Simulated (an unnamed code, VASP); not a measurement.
**Two plane-wave programs on C**

```xyz
6
Lattice="4.2123 0.0000 0.0000 -2.1062 3.6480 0.0000 0.0000 0.0000 3.5743" Properties=species:S:1:pos:R:3 pbc="T T T"
C     2.5274    1.4592    0.5957
C     1.6849    1.4592    2.9786
C     2.1062    0.7296    1.7871
C    -0.4212    2.1888    0.5957
C     0.4212    2.1888    2.9786
C     0.0000    2.9184    1.7871
```

Alike in both runs: task single point; functional PBE; k mesh 6 × 6 × 6; occupations gaussian, width 0.1 eV; collinear spin.

```csv
,VASP,unnamed code
version,VASP 6.6.1,unnamed code
potentials or method,"VASP PAW PBE potentials, release 64 (C)","scalar-relativistic, plane waves, PAW"
plane-wave cutoff (eV),520,420
valence electrons in the cell,24,24
```

```csv
,VASP,unnamed code,unnamed code less VASP
gap on the k mesh at the Fermi level (eV),none,none,-
pressure (GPa),-6.3,-6.7,-0.35
"traceless stress, the component that is largest in VASP (GPa)",31.31,31.21,-0.093
rms of the force components (eV/Å),0.306,0.308,+0.0020
net moment per atom (μB),0.00,0.00,0.000
```

Atom by atom the forces differ by 0.002 eV/Å (rms over components). A gap of «none» marks a metal or a gap that the smearing closes. The unnamed code's warnings: seeded moment not kept.

Run times:

|  | VASP | unnamed code |
| --- | --- | --- |
| wall time | not given | 4 s |
| run on | 1 core | 1 thread |
| processor | AMD EPYC 7R43 (Zen 3) | AMD EPYC 9R45 (Zen 5) |
| launch command | `mpirun -np 1 vasp_std > vasp.out` | `dft run input.yaml --threads 1 --pin off --max-ram 2560MiB --backend cpu --events-out ev --progress --plain --runs-dir out` |

Each run was timed once on a host shared with other jobs, which can slow it. A run may also have computed things that aren't shown. The unnamed code was a development build.
